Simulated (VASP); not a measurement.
# Bi4Te3 (P-6m2) in VASP: notebook

Bi4Te3 is run at these levels: PBE; tasks: relaxation of cell and atoms, single point.

Everything below comes from runs of VASP 6.6.1. Logs are shortened: lines on timing, memory, paths and dates and some standing lists are left out, and cuts for length are marked.

## 1. The cell of the first run

It takes space group P-6m2 (No. 187, hexagonal). Conventional cell: a = 9.654 Å, b = 9.654 Å, c = 2.933 Å, α = 90.00°, β = 90.00°, γ = 120.00°. Bi (site symmetry mm2) has 6 Bi at 2.93 to 3.90 Å and 2 Te at 3.55 Å within 3.9 Å. Within 3.9 Å of Bi (site symmetry -6m2) lie 8 Bi at 2.93 to 3.90 Å and 6 Te at 3.78 Å. Within 3.9 Å of Te (site symmetry mm2) lie 4 Te at 2.93 to 3.62 Å and 4 Bi at 3.55 to 3.78 Å.

The cell was generated, and may not be a known phase.

## 2. Relaxation of cell and atoms, PBE

Input file INCAR:

```
SYSTEM = Bi4Te3
PREC = Accurate ; ENCUT = 600
EDIFF = 1E-6 ; ISMEAR = 0
SIGMA = 0.1 ; LREAL = .False.
LASPH = .True. ; NELM = 80
ALGO = Fast ; ISIF = 3
LWAVE = .False. ; LCHARG = .False.
GGA = PE ; IBRION = 2
NSW = 90 ; EDIFFG = -0.04
```

Input file KPOINTS:

```
regular mesh
0
Gamma
  3 3 6
  0 0 0
```

Input file POSCAR:

```
Bi4Te3
1.0
    9.6538532444      0.0000000000      0.0000000000
   -4.8269266222      8.3604821540      0.0000000000
    0.0000000000      0.0000000000      2.9330131922
Bi Te
4 3
Direct
    0.5492463240      0.4507536760      0.5000000000
    0.5492463240      0.0984926481      0.5000000000
    0.9015073519      0.4507536760      0.5000000000
    0.3333333333      0.6666666667      0.0000000000
    0.1249771289      0.8750228711      0.5000000000
    0.1249771289      0.2499542579      0.5000000000
    0.7500457421      0.8750228711      0.5000000000
```

Potentials or basis: VASP PAW PBE potentials, release 64 (Bi_d, Te).

On the command line:

```console
$ cat potpaw_PBE.64/Bi_d/POTCAR potpaw_PBE.64/Te/POTCAR > POTCAR
$ mpirun -np 1 vasp_std > vasp.out
```

OUTCAR:

```text
SYSTEM = Bi4Te3
   PREC = Accurate
   ENCUT = 600
   EDIFF = 1E-6
   ISMEAR = 0
   LREAL = .False.
   LASPH = .True.
   NELM = 80
   ISIF = 3
   GGA = PE
   IBRION = 2
   NSW = 90
   EDIFFG = -0.04

 ion  position               nearest neighbor table
   1  0.549  0.451  0.500-   2 3.40   3 3.40   7 3.55   6 3.55   4 3.90   4 3.90
   2  0.549  0.098  0.500-   1 3.40   3 3.40   7 3.55   5 3.55   4 3.90   4 3.90
   3  0.902  0.451  0.500-   2 3.40   1 3.40   5 3.55   6 3.55   4 3.90   4 3.90
   4  0.333  0.667  0.000-   6 3.78   6 3.78   5 3.78   5 3.78   7 3.78   7 3.78   2 3.90   2 3.90
                             3 3.90   3 3.90   1 3.90   1 3.90
   5  0.125  0.875  0.500-   3 3.55   2 3.55   6 3.62   7 3.62   4 3.78   4 3.78
   6  0.125  0.250  0.500-   3 3.55   1 3.55   5 3.62   7 3.62   4 3.78   4 3.78
   7  0.750  0.875  0.500-   1 3.55   2 3.55   6 3.62   5 3.62   4 3.78   4 3.78

  LATTYP: Found a hexagonal cell.
 ALAT       =     9.6538532444
 C/A-ratio  =     0.3038178764

  Lattice vectors:

 A1 = (   9.6538532444,   0.0000000000,   0.0000000000)
 A2 = (  -4.8269266222,   8.3604821540,   0.0000000000)
 A3 = (   0.0000000000,   0.0000000000,   2.9330131922)

Analysis of symmetry for initial positions (statically):
=====================================================================
 Subroutine PRICEL returns:
 Original cell was already a primitive cell.

 Routine SETGRP: Setting up the symmetry group for a
 hexagonal supercell.

 Subroutine GETGRP returns: Found 12 space group operations
 (whereof 12 operations were pure point group operations)
 out of a pool of 24 trial point group operations.

The static configuration has the point symmetry D_3h.

Analysis of symmetry for dynamics (positions and initial velocities):
=====================================================================
 Subroutine PRICEL returns:
 Original cell was already a primitive cell.

 Routine SETGRP: Setting up the symmetry group for a
 hexagonal supercell.

 Subroutine GETGRP returns: Found 12 space group operations
 (whereof 12 operations were pure point group operations)
 out of a pool of 24 trial point group operations.

The dynamic configuration has the point symmetry D_3h.

 Subroutine INISYM returns: Found 12 space group operations
 (whereof 12 operations are pure point group operations),
 and found     1 'primitive' translations

----------------------------------------------------------------------------------------

                                     Primitive cell

  volume of cell :     236.7260

  direct lattice vectors                    reciprocal lattice vectors
     9.653853244  0.000000000  0.000000000     0.103585581  0.059805163  0.000000000
    -4.826926622  8.360482154  0.000000000     0.000000000  0.119610326  0.000000000
     0.000000000  0.000000000  2.933013192     0.000000000  0.000000000  0.340946301

  length of vectors
     9.653853244  9.653853244  2.933013192     0.119610326  0.119610326  0.340946301

  position of ions in fractional coordinates (direct lattice)
     0.549246324  0.450753676  0.500000000
     0.549246324  0.098492648  0.500000000
     0.901507352  0.450753676  0.500000000
     0.333333333  0.666666667  0.000000000
     0.124977129  0.875022871  0.500000000
     0.124977129  0.249954258  0.500000000
     0.750045742  0.875022871  0.500000000

  ion indices of the primitive-cell ions
   primitive index   ion index
                 1           1
                 2           2
                 3           3
                 4           4
                 5           5
                 6           6
                 7           7

----------------------------------------------------------------------------------------

 KPOINTS: regular mesh

Automatic generation of k-mesh.
 Grid dimensions read from file:
 generate k-points for:    3    3    6

 Generating k-lattice:

  Cartesian coordinates                     Fractional coordinates (reciprocal lattice)
     0.034528527  0.019935054  0.000000000     0.333333333  0.000000000  0.000000000
     0.000000000  0.039870109  0.000000000     0.000000000  0.333333333  0.000000000
     0.000000000  0.000000000  0.056824384     0.000000000  0.000000000  0.166666667

  Length of vectors
     0.039870109  0.039870109  0.056824384

  Shift w.r.t. Gamma in fractional coordinates (k-lattice)
     0.000000000  0.000000000  0.000000000

 Subroutine IBZKPT returns following result:
 ===========================================

 Found     12 irreducible k-points:

 Following reciprocal coordinates:
            Coordinates               Weight
  0.000000  0.000000  0.000000      1.000000
  0.333333  0.000000  0.000000      6.000000
  0.333333  0.333333  0.000000      2.000000
  0.000000  0.000000  0.166667      2.000000
  0.333333  0.000000  0.166667     12.000000
  0.333333  0.333333  0.166667      4.000000
  0.000000  0.000000  0.333333      2.000000
  0.333333  0.000000  0.333333     12.000000
  0.333333  0.333333  0.333333      4.000000
  0.000000  0.000000  0.500000      1.000000
  0.333333  0.000000  0.500000      6.000000
  0.333333  0.333333  0.500000      2.000000
   k-points           NKPTS =     12   k-points in BZ     NKDIM =     12   number of bands    NBANDS=     46
   number of dos      NEDOS =    301   number of ions     NIONS =      7
   total plane-waves  NPLWV = 153600
   dimension x,y,z NGX =    80 NGY =   80 NGZ =   24
   dimension x,y,z NGXF=   160 NGYF=  160 NGZF=   48
   ions per type =               4   3
   NGX,Y,Z   is equivalent  to a cutoff of  13.78, 13.78, 13.60 a.u.
   NGXF,Y,Z  is equivalent  to a cutoff of  27.55, 27.55, 27.21 a.u.
 SYSTEM =  Bi4Te3
   PREC   = accura    normal or accurate (medium, high low for compatibility)
   ISTART =      0    job   : 0-new  1-cont  2-samecut
   ICHARG =      2    charge: 1-file 2-atom 10-const
   ISPIN  =      1    spin polarized calculation?
   LNONCOLLINEAR =      F non collinear calculations
   LSORBIT =      F    spin-orbit coupling
   LASPH  =      T    aspherical Exc in radial PAW
   ENCUT  =  600.0 eV  44.10 Ry    6.64 a.u.  19.28 19.28  5.86*2*pi/ulx,y,z
   NELM   =     80;   NELMIN=  2; NELMDL= -5     # of ELM steps
   EDIFF  = 0.1E-05   stopping-criterion for ELM
   LREAL  =      F    real-space projection
   EDIFFG = -.4E-01   stopping-criterion for IOM
   NSW    =     90    number of steps for IOM
   IBRION =      2    ionic relax: 0-MD 1-quasi-New 2-CG
   NFREE  =      1    steps in history (QN), initial steepest desc. (CG)
   ISIF   =      3    stress and relaxation
   ISYM   =      2    0-nonsym 1-usesym 2-fastsym
   POTIM  = 0.5000    time-step for ionic-motion
   TEBEG  =    0.0;   TEEND  =   0.0 temperature during run
   PSTRESS=    0.0 pullay stress
   NELECT =      78.0000    total number of electrons
   NUPDOWN=      -1.0000    fix difference up-down
   EMIN   =  10.00;   EMAX   =-10.00  energy-range for DOS
   EFERMI =   0.00;   METHOD = LEGACY
   ISMEAR =     0;   SIGMA  =   0.10  broadening in eV -4-tet -1-fermi 0-gaus
   EFERMI_NEDOS =   21; number of points for ismear=-14 and -15
   IALGO  =     68    algorithm
   IMIX   =      4    mixing-type and parameters
     AMIX     =   0.40;   BMIX     =  1.00
     AMIX_MAG =   1.60;   BMIX_MAG =  1.00
  volume/ion in A,a.u.               =      33.82       228.22
  Fermi-wavevector in a.u.,A,eV,Ry     =   1.130727  2.136764 17.395635  1.278543
  Thomas-Fermi vector in A             =   2.267424
   LORBIT       =      0    0 simple, 1 ext, 2 COOP (PROOUT), +10 PAW based schemes
   GGA     = PE    functional components
   LHFCALC =     F    Hartree Fock is set to
   AEXX    =    0.0000 exact exchange contribution
   IVDW    =     0    specifies the selected vdW correction
   LEPSILON=     F    determine dielectric tensor
   LRPA    =     F    only Hartree local field effects (RPA)
 conjugate gradient relaxation of ions
 non-spin polarized calculation
 RMM-DIIS sequential band-by-band and
 Gauss-broadening in eV      SIGMA  =   0.10
  energy-cutoff  :      600.00
  volume of cell :      236.73
 maximum number of plane-waves:      7968
 NGX is ok and might be reduce to    80

--------------------------------------- Ionic step        1  -------------------------------------------

 number of electron      77.9999991 magnetization

 Free energy of the ion-electron system (eV)
  ---------------------------------------------------
  ext. energy  EPLUGINS =         0.00000000
  ---------------------------------------------------
  free energy    TOTEN  =       -23.20942877 eV

  energy without entropy =      -23.18272710  energy(sigma->0) =      -23.19607793

------------------------ aborting loop because EDIFF is reached ----------------------------------------

  FORCE on cell =-STRESS in cart. coord.  units (eV):
  Direction    XX          YY          ZZ          XY          YZ          ZX
  --------------------------------------------------------------------------------------
  -------------------------------------------------------------------------------------
  Total       -2.7041764     -2.7041764     16.2028206      0.0000000     -0.0000000      0.0000000
  in kB      -18.3020429    -18.3020429    109.6617500      0.0000000     -0.0000000      0.0000000
  external PRESSURE =      24.3525548 kB  Pullay stress =       0.0000000 kB
[... 104 lines left out ...]
  FREE ENERGIE OF THE ION-ELECTRON SYSTEM (eV)
  ---------------------------------------------------
  free  energy   TOTEN  =       -23.7375241017 eV

  energy  without entropy=      -23.7160880574  energy(sigma->0) =      -23.72680608

[... ionic steps 4 to 11 ...]

--------------------------------------- Ionic step       12  -------------------------------------------

 number of electron      77.9999994 magnetization

------------------------ aborting loop because EDIFF is reached ----------------------------------------

  FORCE on cell =-STRESS in cart. coord.  units (eV):
  Direction    XX          YY          ZZ          XY          YZ          ZX
  --------------------------------------------------------------------------------------
  -------------------------------------------------------------------------------------
  Total        0.0875151      0.0875151     -1.3445026      0.0000000      0.0000000      0.0000000
  in kB        0.6051549      0.6051549     -9.2970523      0.0000000      0.0000000      0.0000000
  external PRESSURE =      -2.6955808 kB  Pullay stress =       0.0000000 kB
[... 67 lines left out ...]
  energy  without entropy=      -24.1287752987  energy(sigma->0) =      -24.14324439

--------------------------------------- Ionic step       14  -------------------------------------------

 number of electron      77.9999984 magnetization

 Free energy of the ion-electron system (eV)
  ---------------------------------------------------
  ext. energy  EPLUGINS =         0.00000000
  ---------------------------------------------------
  free energy    TOTEN  =       -24.15842096 eV

  energy without entropy =      -24.13000712  energy(sigma->0) =      -24.14421404

 E-fermi :   6.8096     XC(G=0):  -9.6723

 val. band max:        6.7781268965   @ k =   0.3333   0.3333   0.1667
 cond. band min:       6.8197943330   @ k =   0.3333   0.0000   0.5000
 fundamental gap:      0.0416674365
 Fermi energy:         6.8096143040

 k-point     1 :       0.0000    0.0000    0.0000
  band No.  band energies     occupation
      1     -16.5150      2.00000
      2     -16.4520      2.00000
      3     -16.4520      2.00000
      4     -16.3630      2.00000
      5     -16.3630      2.00000
      6     -16.2272      2.00000
[... 611 lines left out ...]
  FREE ENERGIE OF THE ION-ELECTRON SYSTEM (eV)
  ---------------------------------------------------
  free  energy   TOTEN  =       -24.1584209562 eV

  energy  without entropy=      -24.1300071210  energy(sigma->0) =      -24.14421404

 reached required accuracy - stopping structural energy minimisation
```

Run time: 60 min. Hardware: 1 thread of Intel Xeon 8259CL, shared host; peak memory 0.5 GiB.

Results:

| Quantity | Value |
| --- | --- |
| Free energy | -24.1584 eV |
| Relaxed volume | 32.86 Å³/atom |
| Relaxed cell | a = 8.954 Å, b = 8.954 Å, c = 3.313 Å, α = 90.00°, β = 90.00°, γ = 120.00° |
| Space group after relaxing (to 0.1 Å) | P-6m2 (No. 187) |
| Energy gained by relaxing | 135.6 meV/atom |
| Ionic steps | 14 |
| Pressure after relaxing | 0.1 GPa |
| Largest force after relaxing | 0.006 eV/Å |
| Band gap on the k mesh | zero (bands 39 and 40 overlap by 2.89 eV) |

Forces in eV/Å, atoms in the order of the input:
```
Bi   0.000  0.000  0.000
Bi   0.000  0.000  0.000
Bi   0.000  0.000  0.000
Bi   0.000  0.000  0.000
Te  -0.005  0.003  0.000
Te   0.000 -0.006  0.000
Te   0.005  0.003  0.000
```

Step by step:
| step | energy change (eV) | largest force (eV/Å) | pressure (GPa) | volume (Å³) |
| --- | --- | --- | --- | --- |
| 1 | 0.0000 | 0.1723 | 2.44 | 236.73 |
| 2 | -0.5025 | 0.1959 | -3.20 | 253.44 |
| 3 | -0.5281 | 0.1901 | -2.04 | 248.38 |
| 4 | -0.5382 | 0.2070 | -2.55 | 250.31 |
| 5 | -0.7511 | 0.5490 | -0.50 | 234.67 |
| 6 | -0.7632 | 0.7634 | 0.61 | 228.56 |
| 7 | -0.7655 | 0.6974 | 0.22 | 230.53 |
| 8 | -0.8358 | 0.5686 | 0.37 | 228.62 |
| 9 | -0.8922 | 0.2452 | 1.32 | 223.97 |
| 10 | -0.9381 | 0.0930 | 0.03 | 229.85 |
| 11 | -0.9402 | 0.0760 | -0.16 | 231.15 |
| 12 | -0.9403 | 0.0665 | -0.27 | 231.70 |
| 13 | -0.9483 | 0.0189 | -0.03 | 230.51 |
| 14 | -0.9490 | 0.0059 | 0.07 | 230.05 |

Final structure:
```cif
data_structure
_symmetry_space_group_name_H-M 'P 1'
_symmetry_Int_Tables_number 1
_cell_length_a 8.9544
_cell_length_b 8.9544
_cell_length_c 3.3130
_cell_angle_alpha 90.000
_cell_angle_beta 90.000
_cell_angle_gamma 120.000
_cell_volume 230.05
loop_
_atom_site_label
_atom_site_type_symbol
_atom_site_fract_x
_atom_site_fract_y
_atom_site_fract_z
_atom_site_occupancy
Bi1 Bi 0.53795 0.46205 0.50000 1
Bi2 Bi 0.53795 0.07590 0.50000 1
Bi3 Bi 0.92410 0.46205 0.50000 1
Bi4 Bi 0.33333 0.66667 0.00000 1
Te1 Te 0.12130 0.87870 0.50000 1
Te2 Te 0.12130 0.24261 0.50000 1
Te3 Te 0.75739 0.87870 0.50000 1
```

Caveat: spin-orbit coupling is left out, which moves the levels of the heavy elements.

## 3. Single point, PBE

This run uses another cell than the first one, of 32.89 Å³/atom.

Input file INCAR:

```
SYSTEM = Bi4Te3
PREC     = Accurate       ! precision mode
ENCUT    = 520            ! plane-wave cutoff, eV
EDIFF    = 1E-6           ! SCF threshold, eV
ISMEAR   = 0              ! smearing method
SIGMA    = 0.1            ! smearing width, eV
LREAL    = .False.        ! projectors in reciprocal space
LASPH    = .True.         ! aspherical terms in the spheres
NELM     = 80             ! most SCF steps
ALGO     = Fast           ! electronic algorithm
ISIF     = 2              ! what is computed and relaxed
LWAVE    = .False.        ! write WAVECAR
LCHARG   = .False.        ! write CHGCAR
GGA      = PE             ! functional
NBANDS   = 48             ! bands
```

Input file KPOINTS:

```
regular mesh
0
Gamma
  6 6 12
  0 0 0
```

Input file POSCAR:

```
Bi4Te3
1.0
    8.9916395345      0.0000000000      0.0000000000
   -4.4958197672      7.7869882585      0.0000000000
    0.0000000000      0.0000000000      3.2878093985
Bi Te
4 3
Direct
    0.2070687964      0.7929312036      0.5000000000
    0.2070687964      0.4141375928      0.5000000000
    0.5858624072      0.7929312036      0.5000000000
    0.0000000000      0.0000000000      0.0000000000
    0.7871342519      0.2128657481      0.5000000000
    0.7871342519      0.5742685037      0.5000000000
    0.4257314963      0.2128657481      0.5000000000
```

Potentials or basis: VASP PAW PBE potentials, release 64 (Bi_d, Te).

On the command line:

```console
$ cat potpaw_PBE.64/Bi_d/POTCAR potpaw_PBE.64/Te/POTCAR > POTCAR
$ mpirun -np 1 vasp_std > vasp.out
```

It took 18 min on 1 thread of Intel Xeon 8259CL, shared host; peak memory 0.61 GiB.

It converged, with:

| Item | Value |
| --- | --- |
| Free energy | -24.0757 eV |
| Pressure | 0.0 GPa |
| Band gap on the k mesh | zero (bands 39 and 40 overlap by 2.97 eV) |

Forces on the atoms (eV/Å):
```
Bi  -0.001  0.001  0.000
Bi   0.000 -0.002  0.000
Bi   0.001  0.001  0.000
Bi   0.000  0.000  0.000
Te   0.002 -0.001  0.000
Te   0.000  0.002  0.000
Te  -0.002 -0.001  0.000
```

Levels at points of the mesh, in eV from the Fermi level:
```tsv
k point	band 35	band 36	band 37	band 38	band 39	band 40	band 41	band 42	band 43	band 44
(0.00, 0.00, 0.00)	-0.83	-0.83	-0.44	-0.44	1.13	2.22	2.22	3.36	3.38	3.38
(0.50, 0.00, 0.00)	-0.42	0.04	0.25	1.15	1.31	1.68	1.81	1.89	2.20	2.46
(0.00, 0.00, 0.50)	-2.16	-2.16	-2.00	-1.61	-1.30	-1.30	-0.29	0.46	0.46	1.12
(0.50, 0.00, 0.50)	-3.02	-2.73	-2.58	-1.36	-1.11	-0.33	-0.17	0.36	0.43	1.30
```

Caveat: spin-orbit coupling is left out, which moves the levels of the heavy elements.

The gap in the log of VASP goes by the Fermi energy; the results here count the filled bands.